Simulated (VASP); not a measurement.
Wanted: the native input for a VASP 6.6.1 run.

```yaml
Task: relaxation of cell and atoms
Functional: PBEsol
Potentials_or_basis: VASP PAW PBE potentials, release 64 (Pb_d, F)
Cutoff: 600 eV
k_mesh: 12 × 12 × 6
Occupations: gaussian, width 0.05 eV
Spin: no spin polarisation
Dipole_correction: no
Further_INCAR_settings: ALGO = Normal; EDIFF = 1e-06; IBRION = 2; EDIFFG = -0.01; NSW = 80; ISIF = 3
```

The structure of PbF2 lies in POSCAR:

```
PbF2
1.0
    3.5831864552      0.0000000000      0.0000000000
   -1.7915932276      3.1031304967      0.0000000000
    0.0000000000      0.0000000000      5.7804234324
Pb F
1 2
Direct
    0.0000000000      0.0000000000      0.0000000000
    0.3333333333      0.6666666667      0.2520000000
    0.6666666667      0.3333333333      0.7480000000
```

The input as run:

INCAR

```
SYSTEM = PbF2
  ALGO = Normal
  EDIFF = 1E-6
  EDIFFG = -0.01
  ENCUT = 600
  GGA = PS
  IBRION = 2
  ISIF = 3
  ISMEAR = 0
  LASPH = .TRUE.
  LCHARG = .FALSE.
  LREAL = .FALSE.
  LWAVE = .FALSE.
  NELM = 100
  NSW = 80
  PREC = Accurate
  SIGMA = 0.05
```

KPOINTS

```
k-points
0
G
  12 12 6
  0 0 0
```

Potentials or basis: VASP PAW PBE potentials, release 64 (Pb_d, F).

The run is started by

```bash
$ cat potpaw_PBE.64/Pb_d/POTCAR potpaw_PBE.64/F/POTCAR > POTCAR
$ mpirun -np 1 vasp_std > vasp.out
```

It gave:

```
Relaxed volume                        : 19.20 Å³/atom
Relaxed cell                          : a = 3.907 Å, b = 3.907 Å, c = 4.356 Å, α = 90.00°, β = 90.00°, γ = 120.00°
Space group after relaxing (to 0.1 Å) : P-3m1 (No. 164)
Energy gained by relaxing             : 179.4 meV/atom
Ionic steps                           : 26
Pressure after relaxing               : -0.1 GPa
Largest force after relaxing          : 0.010 eV/Å
Band gap on the k mesh                : 2.60 eV (least direct gap 3.65 eV)
```

Caveat: a cell axis changed by over 15 % at a fixed basis, so the end point is rough; the PAW data sets were made with another functional, which shifts forces and pressure a little; spin-orbit coupling is left out, which moves the levels of the heavy elements.

Wall time 16 min on 1 thread of Intel(R) Xeon(R) 6975P-C (Granite Rapids), with other jobs on the host, peak memory 0.32 GiB.
